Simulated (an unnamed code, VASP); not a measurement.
**Two plane-wave programs on BN**

INCAR

```
SYSTEM = BN
ALGO = Normal ; EDIFF = 1E-6
ENCUT = 520 ; GGA = PE
ISIF = 2 ; ISMEAR = 1
IVDW = 12 ; LASPH = .TRUE.
LCHARG = .FALSE. ; LREAL = .FALSE.
LWAVE = .FALSE. ; NBANDS = 26
NELM = 100 ; PREC = Accurate
SIGMA = 0.4
```

File KPOINTS:

```
k-points
0
G
  6 6 6
  0 0 0
```

Contents of POSCAR:

```
BN
1.0
    0.0000000000      0.0000000000      4.3321824800
    2.5032642000      3.4953158300      2.1660912400
   -2.5032642000      3.4953158300      2.1660912400
B N
4 4
Direct
    0.5000486500      0.7500000000      0.2500000000
    0.5000486500      0.2500000000      0.7500000000
    0.0000486500      0.5000000000      0.5000000000
    0.0000486500      0.0000000000      0.0000000000
    0.1666513400      0.7500000000      0.2500000000
    0.1666513400      0.2500000000      0.7500000000
    0.6666513400      0.5000000000      0.5000000000
    0.6666513400      0.0000000000      1.0000000000
```

Input for the unnamed code:

```yaml
crystal:
  lattice:
    - [0.0, 0.0, 4.33218248]
    - [2.5032642, 3.49531583, 2.16609124]
    - [-2.5032642, 3.49531583, 2.16609124]
  atoms:
    - { symbol: B, position: [0.50004865, 0.75, 0.25] }
    - { symbol: B, position: [0.50004865, 0.25, 0.75] }
    - { symbol: B, position: [4.865e-05, 0.5, 0.5] }
    - { symbol: B, position: [4.865e-05, 0.0, 0.0] }
    - { symbol: "N", position: [0.16665134, 0.75, 0.25] }
    - { symbol: "N", position: [0.16665134, 0.25, 0.75] }
    - { symbol: "N", position: [0.66665134, 0.5, 0.5] }
    - { symbol: "N", position: [0.66665134, 0.0, 1.0] }
basis:
  ecutwfc: 420
kpoints:
  mp_grid: { grid: [6, 6, 6] }
hamiltonian:
  xc: pbe
  dispersion: d3bj
scf:
  occupations: { method: cold, width: 0.4 }
output:
  forces: true
  stress: true
  eigenvalues: true
```

Alike in both runs: task single point; functional PBE; dispersion D3(BJ); k mesh 6 × 6 × 6; no spin polarisation.

|  | VASP | unnamed code |
| --- | --- | --- |
| version | VASP 6.6.1 | unnamed code |
| potentials or method | VASP PAW PBE potentials, release 64 (B, N) | scalar-relativistic, plane waves, PAW |
| plane-wave cutoff (eV) | 520 | 420 |
| occupations | methfessel-paxton of order 1, width 0.4 eV | cold, width 0.4 eV |
| valence electrons in the cell | 32 | 32 |

|  | VASP | unnamed code | unnamed code less VASP |
| --- | --- | --- | --- |
| gap on the k mesh at the Fermi level (eV) | 3.85 | 3.85 | +0.007 |
| least direct gap on the mesh (eV) | 4.04 | 4.05 | +0.005 |
| pressure (GPa) | 0.9 | 0.8 | -0.05 |
| traceless stress, the component that is largest in VASP (GPa) | -2.02 | -1.83 | +0.186 |
| rms of the force components (eV/Å) | 0.005 | 0.006 | +0.0008 |

Atom by atom the forces differ by 0.001 eV/Å (rms over components).

Cost of the runs:

- unnamed code: 11 s of wall time on 1 thread of an Intel Xeon at 2.5 GHz (Skylake/Cascade Lake), started by `dft run input.yaml --threads 1 --pin off --max-ram 2560MiB --backend cpu --events-out ev --progress --plain --runs-dir out`.

Each run was timed once on a shared host, so it is rough. A time includes anything else that the run computed. The unnamed code was a development build.
